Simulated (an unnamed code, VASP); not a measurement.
**One calculation of NaHF2, two programs**

Contents of INCAR:

```
ALGO = Normal
EDIFF = 1E-8
ENCUT = 520
ISIF = 2
ISMEAR = -1
LASPH = T
LCHARG = F
LEFG = T
LREAL = F
LWAVE = F
NBANDS = 19
NELM = 60
PREC = Accurate
SIGMA = 0.02
```

KPOINTS

```
k-points
0
Gamma
  10 10 10
```

Contents of POSCAR:

```
NaHF2
1.0
    1.7284452171      0.9979183114      4.5924819918
   -1.7284452171      0.9979183114      4.5924819918
    0.0000000000     -1.9958366228      4.5924819918
Na H F
1 1 2
Direct
    0.0000000000      0.0000000000      0.0000000000
    0.5000000000      0.5000000000      0.5000000000
    0.4100000000      0.4100000000      0.4100000000
    0.5900000000      0.5900000000      0.5900000000
```

Input for the unnamed code:

```yaml
crystal:
  lattice:
    - [1.7284452171, 0.9979183114, 4.5924819918]
    - [-1.7284452171, 0.9979183114, 4.5924819918]
    - [0.0, -1.9958366228, 4.5924819918]
  atoms:
    - { symbol: Na, position: [0.0, 0.0, 0.0] }
    - { symbol: H, position: [0.5, 0.5, 0.5] }
    - { symbol: F, position: [0.41, 0.41, 0.41] }
    - { symbol: F, position: [0.59, 0.59, 0.59] }
kpoints:
  mp_grid: { grid: [10, 10, 10] }
scf:
  occupations: { method: fermi_dirac, width: 0.02 }
hamiltonian:
  xc: lda
  pseudopotentials: { kind: paw }
output:
  forces: true
  stress: true
  eigenvalues: true
  efg: { contact_densities: true }
```

Change from the starting cell: zz strain of -1 %, PAW files.

Alike in both runs: task electric field gradients; functional LDA; k mesh 10 × 10 × 10; occupations fermi-dirac, width 0.02 eV; no spin polarisation.

```csv
,VASP,unnamed code
version,VASP 6.6.1,unnamed code
potentials or method,"VASP PAW LDA potentials, release 64 (Na_pv, H, F)","PAW with the unnamed code's default frozen-core files, scalar-relativistic"
plane-wave cutoff (eV),520,420
valence electrons in the cell,22,24
```

```tsv
	VASP	unnamed code	unnamed code less VASP
gap on the k mesh at the Fermi level (eV)	6.38	6.41	+0.033
pressure (GPa)	-6.4	-6.4	-0.02
traceless stress, the component that is largest in VASP (GPa)	-9.85	-10.30	-0.444
rms of the force components (eV/Å)	0.814	0.840	+0.0258
size of Vzz on the site where it differs most (V/Å²)	115.9	114.1	-1.75
```

LDA's correlation is that of Perdew and Zunger in VASP and of Perdew and Wang (1992) in the unnamed code. Atom by atom the forces differ by 0.026 eV/Å (rms over components). VASP's potentials hold 22 valence electrons a cell and the unnamed code's 24, so a difference there can come from the potentials and not from the codes.

How long it took:

- unnamed code: 3.8 s of wall time on 1 thread of an Arm Neoverse V2, started by `dft run input.yaml --threads 1 --pin off --max-ram 4096MiB --backend cpu --events-out ev --progress --plain --runs-dir out`.

Each time is that of a single run on a shared host, so it is rough. A run may also have computed things that aren't shown. The unnamed code was a development build.
